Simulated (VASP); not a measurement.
A run of VASP 6.6.1 is set up as follows.

File INCAR:

```
PREC = Accurate
ENCUT = 600
EDIFF = 1E-6
ISMEAR = 0
SIGMA = 0.02
LREAL = F
LASPH = T
NELM = 120
ALGO = Normal
ISIF = 2
LWAVE = F
LCHARG = F
GGA = CA
NBANDS = 44
GGA_COMPAT = F
```

KPOINTS

```
regular mesh
0
Gamma
  6 6 6
```

The input POSCAR:

```
SiO2
1.0
   -4.9337690058      4.1173389087      2.4586617627
    4.9337690058     -4.1173389087      2.4586617627
    4.9337690058      4.1173389087     -2.4586617627
Si O
4 8
Direct
    0.8528097050      0.5953305694      0.4478247147
    0.1475058547      0.4049849903      0.5521752853
    0.8528097050      0.9049849903      0.7574791356
    0.1475058547      0.0953305694      0.2425208644
    0.8866972828      0.7550906203      0.2624672114
    0.4926234090      0.6242300715      0.7375327886
    0.8866972828      0.1242300715      0.6316066625
    0.4926234090      0.2550906203      0.3683933375
    0.9472802786      0.7878078747      0.6594724038
    0.1283354709      0.2878078747      0.3405275962
    0.0879758738      0.5879758738      0.5000000000
    0.0879758738      0.0879758738      0.0000000000
```

Potentials or basis: VASP PAW LDA potentials, release 64 (Si, O).

The run is started by

```bash
$ cat potpaw_LDA.64/Si/POTCAR potpaw_LDA.64/O/POTCAR > POTCAR
$ mpirun -np 1 vasp_std > vasp.out
```

What does it give for the pressure?

1.7 GPa.

What does it give for the largest force?

0.050 eV/Å.

What does it give for the band gap on the k mesh?

5.75 eV (least direct gap 6.03 eV).

Stress tensor (GPa, compression positive):
```
1.80 0.00 0.00
0.00 1.63 0.00
0.00 0.00 1.73
```

A k mesh can miss the band edges.

Time and hardware: the LDA single point behind this (12 atoms in its input) took 8.1 min (wall time) on one MPI rank of virtual AMD Turin. The host was shared with other jobs, which can slow a run.
